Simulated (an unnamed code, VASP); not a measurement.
**TiAl3 in VASP and in the unnamed code**

Contents of POSCAR:

```
TiAl3
1.0
    3.9556712500      0.0000000000      0.0000000000
    0.0000000000      3.9556712500      0.0000000000
    0.0000000000      0.0000000000      3.9556712500
Ti Al
1 3
Direct
    0.0218932603      0.0218932603      0.0218932603
    0.5000000000      0.5000000000      0.0000000000
    0.5000000000      0.0000000000      0.5000000000
    0.0000000000      0.5000000000      0.5000000000
```

INCAR.step1

```
PREC     = Accurate       # precision mode
ENCUT    = 520            # plane-wave cutoff, eV
ISMEAR   = 0              # smearing method
SIGMA    = 0.15           # smearing width, eV
LREAL    = False          # projectors in reciprocal space
LASPH    = True           # aspherical terms in the spheres
NELM     = 100            # most SCF steps
NBANDS   = 18             # bands
GGA      = PE             # functional
ALGO     = Normal         # electronic algorithm
EDIFF    = 1E-4           # SCF threshold, eV
LWAVE    = True           # write WAVECAR
LCHARG   = False          # write CHGCAR
```

INCAR.step2

```
PREC     = Accurate       # precision mode
ENCUT    = 520            # plane-wave cutoff, eV
EDIFF    = 1E-6           # SCF threshold, eV
ISMEAR   = 0              # smearing method
SIGMA    = 0.15           # smearing width, eV
LREAL    = False          # projectors in reciprocal space
LASPH    = True           # aspherical terms in the spheres
NELM     = 100            # most SCF steps
ALGO     = Normal         # electronic algorithm
ISIF     = 2              # what is computed and relaxed
LWAVE    = False          # write WAVECAR
LCHARG   = False          # write CHGCAR
METAGGA  = R2SCAN         # meta-GGA
LMIXTAU  = True         
NBANDS   = 18             # bands
ISTART   = 1
```

File KPOINTS:

```
regular mesh
0
Gamma
  12 12 12
```

Input for the unnamed code:

```yaml
crystal:
  lattice:
    - [3.95567125, 0.0, 0.0]
    - [0.0, 3.95567125, 0.0]
    - [0.0, 0.0, 3.95567125]
  atoms:
    - { symbol: Ti, position: [0.0218932603, 0.0218932603, 0.0218932603] }
    - { symbol: Al, position: [0.5, 0.5, 0.0] }
    - { symbol: Al, position: [0.5, 0.0, 0.5] }
    - { symbol: Al, position: [0.0, 0.5, 0.5] }
basis:
  ecutwfc: 500
kpoints:
  mp_grid: { grid: [12, 12, 12] }
hamiltonian:
  xc: r2scan
scf:
  occupations: { method: gaussian, width: 0.15 }
output:
  forces: true
  stress: true
  eigenvalues: true
  write_density: true
  write_potential: true
  elf: true
  volumetric_format: npy
```

Alike in both runs: task single point; functional r2SCAN; k mesh 12 × 12 × 12; occupations gaussian, width 0.15 eV; no spin polarisation.

|  | VASP | unnamed code |
| --- | --- | --- |
| version | VASP 6.6.1 | unnamed code |
| potentials or method | VASP PAW PBE potentials, release 64 (Ti_sv, Al) | scalar-relativistic, plane waves, PAW |
| plane-wave cutoff (eV) | 520 | 500 |
| valence electrons in the cell | 21 | 21 |

```tsv
	VASP	unnamed code	unnamed code less VASP
gap on the k mesh at the Fermi level (eV)	none	none	-
pressure (GPa)	0.7	0.8	+0.10
traceless stress, the component that is largest in VASP (GPa)	0.35	0.35	+0.002
rms of the force components (eV/Å)	0.525	0.521	-0.0040
```

VASP's potentials were made for PBE, not for r2SCAN. Atom by atom the forces differ by 0.004 eV/Å (rms over components). A gap of «none» marks a metal or a gap that the smearing closes. With one functional, cell and mesh, what is left measures potentials, basis and numerics.

Run times:

- unnamed code: 70 s of wall time on 1 thread of an Intel Xeon at 2.5 GHz (Skylake/Cascade Lake), started by `dft run input.yaml --threads 1 --pin off --max-ram 2560MiB --backend cpu --events-out ev --progress --plain --runs-dir out`.

Each time is that of a single run on a shared host, so it is rough. A run may also have computed things that aren't shown. The unnamed code was a development build.
